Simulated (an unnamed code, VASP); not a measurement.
Al3GaN4 in VASP and in the unnamed code

```xyz
8
Lattice="-2.0612 2.0612 4.1277 2.0612 -2.0612 4.1277 2.0612 2.0612 -4.1277" Properties=species:S:1:pos:R:3 pbc="T T T"
Al    0.0000    0.0000    0.0000
Al    2.0612    0.0000    2.0638
Al    0.0000    2.0612    2.0638
Ga    0.0000    0.0000    4.1277
N     0.0000    0.0000    6.2425
N     0.0000    0.0000    2.0128
N     0.0000    2.0612    0.0000
N     2.0612    0.0000    0.0000
```

Alike in both runs: functional PBE; k mesh 6 × 6 × 6; occupations gaussian, width 0.1 eV; no spin polarisation.

The unnamed code relaxed the structure, and its values are those at the end. VASP's run is a single point on that final structure, the one shown.

```csv
,VASP,unnamed code
version,VASP 6.6.1,unnamed code
potentials or method,"VASP PAW PBE potentials, release 64 (Al, Ga_d, N), cutoff 520 eV","scalar-relativistic, plane waves, PAW"
valence electrons in the cell,42,42
```

VASP gave:

```
gap on the k mesh at the Fermi level (eV) : 2.27
least direct gap on the mesh (eV)         : 2.88
pressure (GPa)                            : 0.0
rms of the force components (eV/Å)        : 0.010
```

Task: Which values does the unnamed code return?

Result: gap on the k mesh at the Fermi level (eV): 2.28; least direct gap on the mesh (eV): 2.89; pressure (GPa): 0.0; rms of the force components (eV/Å): 0.001.

How long it took:

- unnamed code: 50 s of wall time on 1 thread of an Intel Xeon at 2.7 GHz, started by `dft run input.yaml --threads 1 --pin off --max-ram 2560MiB --backend cpu --events-out ev --progress --plain --runs-dir out`.

Each time is that of a single run on a host shared with other jobs, which can slow it. The unnamed code's time covers its whole relaxation, of 9 steps. The unnamed code was a development build. These times show the scale of the cost.
